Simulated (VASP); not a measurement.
# AgI (F-43m) in VASP: band structure with RPBE

Aim: the band structure of AgI with RPBE.

Program: VASP 6.6.1. These are calculated values, not measurements. Logs are shortened: lines on timing, memory, paths and dates and some standing lists are left out, and cuts for length are marked.

**1. The cell of the first run**

Symmetry: F-43m, No. 216, cubic system. Conventional cell: a = 6.473 Å, b = 6.473 Å, c = 6.473 Å, α = 90.00°, β = 90.00°, γ = 90.00°. Within 3.7 Å of I (site symmetry -43m) lie 4 Ag at 2.80 Å. Ag (site symmetry -43m) has 4 I at 2.80 Å within 3.7 Å.

**2. Band structure, RPBE**

The input, POSCAR:

```
AgI
1.0
    0.0000000000      3.2365000000      3.2365000000
    3.2365000000      0.0000000000      3.2365000000
    3.2365000000      3.2365000000      0.0000000000
I Ag
1 1
Direct
    0.7500000000      0.7500000000      0.7500000000
    0.0000000000      0.0000000000      0.0000000000
```

The input, INCAR.step1:

```
GGA = RP ; ISMEAR = 0
SIGMA = 0.03 ; LWAVE = F
LCHARG = T ; NBANDS = 31
PREC = Accurate ; LASPH = T
LREAL = F ; ALGO = Normal
EDIFF = 1E-7 ; NELM = 120
GGA_COMPAT = F ; ENCUT = 500
EFERMI = MIDGAP ; LMAXMIX = 4
```

The input, KPOINTS.step1:

```
Automatic mesh
0
Gamma
  8 8 8
  0 0 0
```

The input, INCAR.step2:

```
GGA = RP ; ISMEAR = 0
SIGMA = 0.03 ; LWAVE = F
LCHARG = F ; NBANDS = 31
PREC = Accurate ; LASPH = T
LREAL = F ; ALGO = Normal
EDIFF = 1E-7 ; NELM = 120
GGA_COMPAT = F ; ENCUT = 500
EFERMI = MIDGAP ; LMAXMIX = 4
ICHARG = 11
```

The input, KPOINTS.step2:

```
path GXWKGLUWLK,UX
32
line-mode
reciprocal
 0.0000000000  0.0000000000  0.0000000000  G
 0.5000000000  0.0000000000  0.5000000000  X

 0.5000000000  0.0000000000  0.5000000000  X
 0.5000000000  0.2500000000  0.7500000000  W

 0.5000000000  0.2500000000  0.7500000000  W
 0.3750000000  0.3750000000  0.7500000000  K

 0.3750000000  0.3750000000  0.7500000000  K
 0.0000000000  0.0000000000  0.0000000000  G

 0.0000000000  0.0000000000  0.0000000000  G
 0.5000000000  0.5000000000  0.5000000000  L

 0.5000000000  0.5000000000  0.5000000000  L
 0.6250000000  0.2500000000  0.6250000000  U

 0.6250000000  0.2500000000  0.6250000000  U
 0.5000000000  0.2500000000  0.7500000000  W

 0.5000000000  0.2500000000  0.7500000000  W
 0.5000000000  0.5000000000  0.5000000000  L

 0.5000000000  0.5000000000  0.5000000000  L
 0.3750000000  0.3750000000  0.7500000000  K

 0.6250000000  0.2500000000  0.6250000000  U
 0.5000000000  0.0000000000  0.5000000000  X
```

Potentials or basis: VASP PAW PBE potentials, release 64 (I, Ag).

Launch:

```console
$ cat potpaw_PBE.64/I/POTCAR potpaw_PBE.64/Ag/POTCAR > POTCAR
$ cp INCAR.step1 INCAR
$ cp KPOINTS.step1 KPOINTS
$ mpirun -np 1 vasp_std > vasp.out
$ cp INCAR.step2 INCAR
$ cp KPOINTS.step2 KPOINTS
$ mpirun -np 1 vasp_std > vasp.out
```

OUTCAR:

```text
GGA = RP
   ISMEAR = 0
   PREC = Accurate
   LASPH = T
   LREAL = F
   EDIFF = 1E-7
   NELM = 120
   ENCUT = 500
   EFERMI = MIDGAP
   ICHARG = 11

 ion  position               nearest neighbor table
   1  0.750  0.750  0.750-   2 2.80   2 2.80   2 2.80   2 2.80
   2  0.000  0.000  0.000-   1 2.80   1 2.80   1 2.80   1 2.80

  LATTYP: Found a face centered cubic cell.
 ALAT       =     6.4730000000

  Lattice vectors:

 A1 = (   0.0000000000,   3.2365000000,   3.2365000000)
 A2 = (   3.2365000000,   0.0000000000,   3.2365000000)
 A3 = (   3.2365000000,   3.2365000000,   0.0000000000)

Analysis of symmetry for initial positions (statically):
=====================================================================
 Subroutine PRICEL returns:
 Original cell was already a primitive cell.

 Routine SETGRP: Setting up the symmetry group for a
 face centered cubic supercell.

 Subroutine GETGRP returns: Found 24 space group operations
 (whereof 24 operations were pure point group operations)
 out of a pool of 48 trial point group operations.

The static configuration has the point symmetry T_d .

Analysis of symmetry for dynamics (positions and initial velocities):
=====================================================================
 Subroutine PRICEL returns:
 Original cell was already a primitive cell.

 Routine SETGRP: Setting up the symmetry group for a
 face centered cubic supercell.

 Subroutine GETGRP returns: Found 24 space group operations
 (whereof 24 operations were pure point group operations)
 out of a pool of 48 trial point group operations.

The dynamic configuration has the point symmetry T_d .

 Subroutine INISYM returns: Found 24 space group operations
 (whereof 24 operations are pure point group operations),
 and found     1 'primitive' translations

----------------------------------------------------------------------------------------

                                     Primitive cell

  volume of cell :      67.8042

  direct lattice vectors                    reciprocal lattice vectors
     0.000000000  3.236500000  3.236500000    -0.154487873  0.154487873  0.154487873
     3.236500000  0.000000000  3.236500000     0.154487873 -0.154487873  0.154487873
     3.236500000  3.236500000  0.000000000     0.154487873  0.154487873 -0.154487873

  length of vectors
     4.577102195  4.577102195  4.577102195     0.267580845  0.267580845  0.267580845

  position of ions in fractional coordinates (direct lattice)
     0.750000000  0.750000000  0.750000000
     0.000000000  0.000000000  0.000000000

  ion indices of the primitive-cell ions
   primitive index   ion index
                 1           1
                 2           2

----------------------------------------------------------------------------------------

 KPOINTS: path GXWKGLUWLK,UX

Interpolating k-points between supplied coordinates.

 Line segments in fractional coordinates (reciprocal lattice):
    0.000000  0.000000  0.000000  ...  0.500000  0.000000  0.500000
    0.500000  0.000000  0.500000  ...  0.500000  0.250000  0.750000
    0.500000  0.250000  0.750000  ...  0.375000  0.375000  0.750000
    0.375000  0.375000  0.750000  ...  0.000000  0.000000  0.000000
    0.000000  0.000000  0.000000  ...  0.500000  0.500000  0.500000
    0.500000  0.500000  0.500000  ...  0.625000  0.250000  0.625000
    0.625000  0.250000  0.625000  ...  0.500000  0.250000  0.750000
    0.500000  0.250000  0.750000  ...  0.500000  0.500000  0.500000
    0.500000  0.500000  0.500000  ...  0.375000  0.375000  0.750000
    0.625000  0.250000  0.625000  ...  0.500000  0.000000  0.500000

 Generated    32 points on each line segment, for a total of    320 k-points:

 Following reciprocal coordinates:
            Coordinates               Weight
  0.000000  0.000000  0.000000      0.003125
  0.016129  0.000000  0.016129      0.003125
  0.032258  0.000000  0.032258      0.003125
  0.048387  0.000000  0.048387      0.003125
  0.064516  0.000000  0.064516      0.003125
  0.080645  0.000000  0.080645      0.003125
[... 16 lines left out ...]
  0.354839  0.000000  0.354839      0.003125
  0.370968  0.000000  0.370968      0.003125
 [... further k-points ...]
   k-points           NKPTS =    320   k-points in BZ     NKDIM =    320   number of bands    NBANDS=     31
   number of dos      NEDOS =    301   number of ions     NIONS =      2
   total plane-waves  NPLWV =  46656
   dimension x,y,z NGX =    36 NGY =   36 NGZ =   36
   dimension x,y,z NGXF=    72 NGYF=   72 NGZF=   72
   ions per type =               1   1
   NGX,Y,Z   is equivalent  to a cutoff of  13.08, 13.08, 13.08 a.u.
   NGXF,Y,Z  is equivalent  to a cutoff of  26.15, 26.15, 26.15 a.u.
 SYSTEM =  unknown system
   PREC   = accura    normal or accurate (medium, high low for compatibility)
   ISTART =      0    job   : 0-new  1-cont  2-samecut
   ICHARG =     11    charge: 1-file 2-atom 10-const
   ISPIN  =      1    spin polarized calculation?
   LNONCOLLINEAR =      F non collinear calculations
   LSORBIT =      F    spin-orbit coupling
   LASPH  =      T    aspherical Exc in radial PAW
   ENCUT  =  500.0 eV  36.75 Ry    6.06 a.u.   8.35  8.35  8.35*2*pi/ulx,y,z
   NELM   =    120;   NELMIN=  2; NELMDL=  0     # of ELM steps
   EDIFF  = 0.1E-06   stopping-criterion for ELM
   LREAL  =      F    real-space projection
   EDIFFG = 0.1E-05   stopping-criterion for IOM
   NSW    =      0    number of steps for IOM
   IBRION =     -1    ionic relax: 0-MD 1-quasi-New 2-CG
   NFREE  =      0    steps in history (QN), initial steepest desc. (CG)
   ISIF   =      2    stress and relaxation
   ISYM   =      2    0-nonsym 1-usesym 2-fastsym
   POTIM  = 0.5000    time-step for ionic-motion
   TEBEG  =    0.0;   TEEND  =   0.0 temperature during run

   SCALEE = 1.0000    scale energy and forces
   PSTRESS=    0.0 pullay stress
   NELECT =      18.0000    total number of electrons
   NUPDOWN=      -1.0000    fix difference up-down
   EMIN   =  10.00;   EMAX   =-10.00  energy-range for DOS
   EFERMI =   0.00;   METHOD = MIDGAP
   ISMEAR =     0;   SIGMA  =   0.03  broadening in eV -4-tet -1-fermi 0-gaus
   EFERMI_NEDOS =   21; number of points for ismear=-14 and -15
   IALGO  =     38    algorithm
   IMIX   =      4    mixing-type and parameters
     AMIX     =   0.40;   BMIX     =  1.00
     AMIX_MAG =   1.60;   BMIX_MAG =  1.00
  volume/ion in A,a.u.               =      33.90       228.78
  Fermi-wavevector in a.u.,A,eV,Ry     =   1.052156  1.988286 15.062083  1.107032
  Thomas-Fermi vector in A             =   2.187227
   LORBIT       =      0    0 simple, 1 ext, 2 COOP (PROOUT), +10 PAW based schemes
   GGA     = RP    functional components
   LHFCALC =     F    Hartree Fock is set to
   AEXX    =    0.0000 exact exchange contribution
   IVDW    =     0    specifies the selected vdW correction
   LEPSILON=     F    determine dielectric tensor
   LRPA    =     F    only Hartree local field effects (RPA)

   CSHIFT  =0.1000    complex shift for real part using Kramers Kronig

   OMEGAMAX=  -1.0    maximum frequency
 non-spin polarized calculation
 Gauss-broadening in eV      SIGMA  =   0.03
  energy-cutoff  :      500.00
  volume of cell :       67.80
 maximum number of plane-waves:      1759
 NGX is ok and might be reduce to    36

 number of electron      17.9999998 magnetization

 Free energy of the ion-electron system (eV)
  ---------------------------------------------------
  ext. energy  EPLUGINS =         0.00000000
  ---------------------------------------------------
  free energy    TOTEN  =        -4.28982893 eV

  energy without entropy =       -4.28982893  energy(sigma->0) =       -4.28982893

 E-fermi :   4.1354     XC(G=0):  -8.2119

 val. band max:        3.3680458363   @ k =   0.0000   0.0000   0.0000
 cond. band min:       4.9028404331   @ k =   0.0000   0.0000   0.0000
 fundamental gap:      1.5347945968
 Fermi energy:         4.1354431347

 k-point     1 :       0.0000    0.0000    0.0000
  band No.  band energies     occupation
      1      -9.4556      2.00000
      2      -0.8959      2.00000
      3      -0.8959      2.00000
      4      -0.8959      2.00000
      5       0.2721      2.00000
      6       0.2721      2.00000
[... 13 lines left out ...]
     20      17.2363      0.00000
     21      23.2008      0.00000

 k-point     2 :       0.0161    0.0000    0.0161
  band No.  band energies     occupation
      1      -9.4546      2.00000
      2      -0.8968      2.00000
      3      -0.8950      2.00000
      4      -0.8950      2.00000
      5       0.2716      2.00000
      6       0.2723      2.00000
[... 13 lines left out ...]
     20      17.2637      0.00000
     21      23.1698      0.00000

 k-point     3 :       0.0323    0.0000    0.0323
  band No.  band energies     occupation
      1      -9.4518      2.00000
      2      -0.8996      2.00000
      3      -0.8925      2.00000
      4      -0.8925      2.00000
      5       0.2704      2.00000
      6       0.2730      2.00000
[... 13 lines left out ...]
     20      17.3455      0.00000
     21      23.0745      0.00000

 k-point     4 :       0.0484    0.0000    0.0484
  band No.  band energies     occupation
      1      -9.4471      2.00000
      2      -0.9043      2.00000
      3      -0.8882      2.00000
      4      -0.8882      2.00000
      5       0.2682      2.00000
      6       0.2741      2.00000
[... 13 lines left out ...]
     20      17.4803      0.00000
     21      22.9131      0.00000

 k-point     5 :       0.0645    0.0000    0.0645
  band No.  band energies     occupation
      1      -9.4405      2.00000
      2      -0.9106      2.00000
      3      -0.8822      2.00000
      4      -0.8822      2.00000
      5       0.2653      2.00000
      6       0.2756      2.00000
[... 13 lines left out ...]
     20      17.6653      0.00000
     21      22.6923      0.00000
[... 382 lines left out ...]
     20      17.6379      0.00000
     21      17.6379      0.00000

 k-point    22 :       0.3387    0.0000    0.3387
  band No.  band energies     occupation
      1      -9.1595      2.00000
      2      -1.1228      2.00000
      3      -0.5540      2.00000
      4      -0.5540      2.00000
      5       0.2296      2.00000
      6       0.3392      2.00000
[... 13 lines left out ...]
     20      17.6438      0.00000
     21      17.6438      0.00000

 k-point    23 :       0.3548    0.0000    0.3548
  band No.  band energies     occupation
      1      -9.1427      2.00000
      2      -1.1314      2.00000
      3      -0.5276      2.00000
      4      -0.5276      2.00000
      5       0.2406      2.00000
      6       0.3429      2.00000
[... 13 lines left out ...]
     20      17.8954      0.00000
     21      17.8954      0.00000

 k-point    24 :       0.3710    0.0000    0.3710
  band No.  band energies     occupation
      1      -9.1271      2.00000
      2      -1.1390      2.00000
      3      -0.5019      2.00000
      4      -0.5019      2.00000
      5       0.2544      2.00000
      6       0.3463      2.00000
[... 13 lines left out ...]
     20      18.1612      0.00000
     21      18.1612      0.00000

 [... further k-points ...]

 [bands above 21 left out]

------------------------ aborting loop because EDIFF is reached ----------------------------------------

  FORCE on cell =-STRESS in cart. coord.  units (eV):
  Direction    XX          YY          ZZ          XY          YZ          ZX
  --------------------------------------------------------------------------------------
  -------------------------------------------------------------------------------------
  Total        0.9846238      0.9846238      0.9846238     -0.0000000      0.0000000     -0.0000000
  in kB       23.2661262     23.2661262     23.2661262     -0.0000000      0.0000000     -0.0000000
  external PRESSURE =      23.2661262 kB  Pullay stress =       0.0000000 kB

 VOLUME and BASIS-vectors are now :
 -----------------------------------------------------------------------------
  energy-cutoff  :      500.00
  volume of cell :       67.80
      direct lattice vectors                 reciprocal lattice vectors
     0.000000000  3.236500000  3.236500000    -0.154487873  0.154487873  0.154487873
     3.236500000  0.000000000  3.236500000     0.154487873 -0.154487873  0.154487873
     3.236500000  3.236500000  0.000000000     0.154487873  0.154487873 -0.154487873

 POSITION                                       TOTAL-FORCE (eV/Angst)
 -----------------------------------------------------------------------------------
      4.85475      4.85475      4.85475         0.000000      0.000000      0.000000
      0.00000      0.00000      0.00000        -0.000000     -0.000000     -0.000000
 -----------------------------------------------------------------------------------
    total drift:                               -0.000000     -0.000000     -0.000000

  FREE ENERGIE OF THE ION-ELECTRON SYSTEM (eV)
  ---------------------------------------------------
  free  energy   TOTEN  =        -4.2898289288 eV

  energy  without entropy=       -4.2898289288  energy(sigma->0) =       -4.28982893
```

Run time: 8.6 min. Hardware: 1 thread of Intel Xeon Platinum 8488C (Sapphire Rapids), shared host; peak memory 0.59 GiB.

Results:

| Item | Value |
| --- | --- |
| Band gap on the k mesh | 1.53 eV |
| Band gap along the path | 1.53 eV |

Levels at the corners of the path, in eV from the valence-band top:
| point | band 6 | band 7 | band 8 | band 9 | band 10 | band 11 | band 12 | band 13 |
| --- | --- | --- | --- | --- | --- | --- | --- | --- |
| Γ | -3.10 | 0.00 | 0.00 | 0.00 | 1.53 | 5.81 | 5.81 | 5.81 |
| X | -2.96 | -2.61 | -1.80 | -1.80 | 3.79 | 3.94 | 8.76 | 9.79 |
| X | -2.96 | -2.61 | -1.80 | -1.80 | 3.79 | 3.94 | 8.76 | 9.79 |
| W | -2.87 | -2.77 | -2.14 | -1.64 | 4.84 | 5.39 | 6.53 | 7.25 |
| W | -2.87 | -2.77 | -2.14 | -1.64 | 4.84 | 5.39 | 6.53 | 7.25 |
| K | -3.06 | -2.81 | -2.00 | -1.43 | 4.06 | 5.14 | 7.89 | 8.12 |
| K | -3.06 | -2.81 | -2.00 | -1.43 | 4.06 | 5.14 | 7.89 | 8.12 |
| Γ | -3.10 | 0.00 | 0.00 | 0.00 | 1.53 | 5.81 | 5.81 | 5.81 |
| Γ | -3.10 | 0.00 | 0.00 | 0.00 | 1.53 | 5.81 | 5.81 | 5.81 |
| L | -3.07 | -2.94 | -0.73 | -0.73 | 2.89 | 6.31 | 6.31 | 7.49 |
| L | -3.07 | -2.94 | -0.73 | -0.73 | 2.89 | 6.31 | 6.31 | 7.49 |
| U | -3.06 | -2.81 | -2.00 | -1.43 | 4.06 | 5.14 | 7.89 | 8.12 |
| U | -3.06 | -2.81 | -2.00 | -1.43 | 4.06 | 5.14 | 7.89 | 8.12 |
| W | -2.87 | -2.77 | -2.14 | -1.64 | 4.84 | 5.39 | 6.53 | 7.25 |
| W | -2.87 | -2.77 | -2.14 | -1.64 | 4.84 | 5.39 | 6.53 | 7.25 |
| L | -3.07 | -2.94 | -0.73 | -0.73 | 2.89 | 6.31 | 6.31 | 7.49 |
| L | -3.07 | -2.94 | -0.73 | -0.73 | 2.89 | 6.31 | 6.31 | 7.49 |
| K | -3.06 | -2.81 | -2.00 | -1.43 | 4.06 | 5.14 | 7.89 | 8.12 |
| U | -3.06 | -2.81 | -2.00 | -1.43 | 4.06 | 5.14 | 7.89 | 8.12 |
| X | -2.96 | -2.61 | -1.80 | -1.80 | 3.79 | 3.94 | 8.76 | 9.79 |

Caveat: the log is that of the step along the path at fixed density, whose energy, stress, charges and moments have no meaning; the PAW data sets were made with another functional, which shifts forces and pressure a little; spin-orbit coupling is left out, which moves the levels of the heavy elements.
